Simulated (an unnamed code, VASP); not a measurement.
# Zr2Si4GePd: VASP beside the unnamed code

```
Zr Si Ge Pd
1.0
     4.46890    0.00000    0.00000
     0.00000    4.46890    0.00000
     0.00000    0.00000    9.68158
Zr Si Ge Pd
2 4 1 1
Direct
  0.50000 0.50000 0.67637
  0.50000 0.50000 0.32363
  0.00000 0.00000 0.75903
  0.00000 0.00000 0.24097
  0.00000 0.50000 0.50000
  0.50000 0.00000 0.50000
  0.00000 0.00000 0.00000
  0.00000 0.00000 0.50000
```

Change from the starting cell: species swapped into the Ba2CuHgO4 type (P4/mmm, No. 123).

Alike in both runs: functional PBE; k mesh 4 × 4 × 2; occupations gaussian, width 0.2 eV; no spin polarisation.

The unnamed code relaxed the structure, and its values are those at the end. VASP's run is a single point on that final structure, the one shown.

```csv
,VASP,unnamed code
version,VASP 6.6.1,unnamed code
potentials or method,"VASP PAW PBE potentials, release 64 (Zr_sv, Si, Ge_d, Pd)","scalar-relativistic, plane waves, PAW"
plane-wave cutoff (eV),500,420
valence electrons in the cell,64,72
```

VASP gave:

```
gap on the k mesh at the Fermi level (eV) : none
pressure (GPa)                            : 0.1
rms of the force components (eV/Å)        : 0.007
```

**Question.** Which values does the unnamed code return?

**Answer.** gap on the k mesh at the Fermi level (eV): none; pressure (GPa): 0.0; rms of the force components (eV/Å): 0.003.

A gap of «none» marks a metal or a gap that the smearing closes. VASP's potentials hold 64 valence electrons a cell and the unnamed code's 72, so a difference there can come from the potentials and not from the codes.

Cost of the runs:

|  | VASP | unnamed code |
| --- | --- | --- |
| wall time | not given | 52 s |
| run on | 1 core | 1 thread |
| processor | Intel Xeon 6975P-C (Granite Rapids) | Intel Xeon Platinum 8488C (Sapphire Rapids) |
| launch command | `mpirun -np 1 vasp_std > vasp.out` | `dft run input.yaml --threads 1 --pin off --max-ram 2560MiB --backend cpu --events-out ev --progress --plain --runs-dir out` |

Each time is that of a single run on a shared host, so it is rough. The unnamed code's time covers its whole relaxation, of 10 steps. The unnamed code was a development build.
